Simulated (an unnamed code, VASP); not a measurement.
# MoSeS: VASP beside the unnamed code

```
S Mo Se
1.0
     3.18131    0.00000    0.00000
    -1.59066    2.75510    0.00000
     0.00000    0.00000   30.20000
S Mo Se
1 1 1
Direct
  0.66667 0.33333 0.23181
  0.33333 0.66667 0.28210
  0.66667 0.33333 0.33807
```

Alike in both runs: functional LDA; k mesh 12 × 12 × 1; occupations gaussian, width 0.03 eV; no spin polarisation.

The unnamed code relaxed the structure, and its values are those at the end. VASP's run is a single point on that final structure, the one shown.

|  | VASP | unnamed code |
| --- | --- | --- |
| version | VASP 6.6.1 | unnamed code |
| potentials or method | VASP PAW LDA potentials, release 64 (S, Mo_sv, Se) | scalar-relativistic, plane waves, PAW |
| plane-wave cutoff (eV) | 400 | 420 |
| valence electrons in the cell | 26 | 36 |

|  | VASP | unnamed code | unnamed code less VASP |
| --- | --- | --- | --- |
| gap on the k mesh at the Fermi level (eV) | 1.76 | 1.75 | -0.005 |
| least direct gap on the mesh (eV) | 1.76 | 1.75 | -0.005 |
| rms of the force components (eV/Å) | 0.033 | 0.000 | -0.0326 |

LDA's correlation is that of Perdew and Zunger in VASP and of Perdew and Wang (1992) in the unnamed code. VASP's potentials hold 26 valence electrons a cell and the unnamed code's 36, so a difference there can come from the potentials and not from the codes. The unnamed code's warnings: slab cell height set, structure snapped to symmetry.

Run times:

- unnamed code: 132 s of wall time on 2 threads of an Intel Xeon Platinum 8259CL (Skylake/Cascade Lake), started by `dft run input.yaml --threads 2 --pin off --max-ram 5120MiB --backend cpu --events-out ev --progress --plain --runs-dir out`.

Each time is that of a single run on a host shared with other jobs, which can slow it. The unnamed code's time covers its whole relaxation, of 6 steps. The unnamed code was a development build.
